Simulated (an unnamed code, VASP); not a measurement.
## Two plane-wave programs on Be

```
Be
1.0
     4.52884    0.00000    0.00000
    -2.26442    3.92209    0.00000
     0.00000    0.00000    3.55931
Be
8
Direct
  0.83353 0.66661 0.24998
  0.83308 0.16647 0.24998
  0.33339 0.16692 0.24998
  0.16647 0.33339 0.75002
  0.16692 0.83353 0.75002
  0.66661 0.83308 0.75002
  0.33333 0.66667 0.24999
  0.66667 0.33333 0.75001
```

Alike in both runs: functional PBE; k mesh 6 × 6 × 6; occupations gaussian, width 0.1 eV; no spin polarisation.

The unnamed code relaxed the structure, and its values are those at the end. VASP's run is a single point on that final structure, the one shown.

|  | VASP | unnamed code |
| --- | --- | --- |
| version | VASP 6.6.1 | unnamed code |
| potentials or method | VASP PAW PBE potentials, release 64 (Be) | scalar-relativistic, plane waves, PAW |
| plane-wave cutoff (eV) | 520 | 420 |
| valence electrons in the cell | 16 | 16 |

|  | VASP | unnamed code | unnamed code less VASP |
| --- | --- | --- | --- |
| gap on the k mesh at the Fermi level (eV) | none | none | - |
| pressure (GPa) | 0.2 | 0.0 | -0.16 |
| rms of the force components (eV/Å) | 0.003 | 0.003 | 0.0000 |

A gap of «none» marks a metal or a gap that the smearing closes.

Cost of the runs:

- unnamed code: 51 s of wall time on 1 thread of an Intel Xeon at 2.5 GHz (Skylake/Cascade Lake), started by `dft run input.yaml --threads 1 --pin off --max-ram 2560MiB --backend cpu --events-out ev --progress --plain --runs-dir out`.

Each time is that of a single run on a shared host, so it is rough. The unnamed code's time covers its whole relaxation, of 8 steps. The unnamed code was a development build. These times show the scale of the cost.
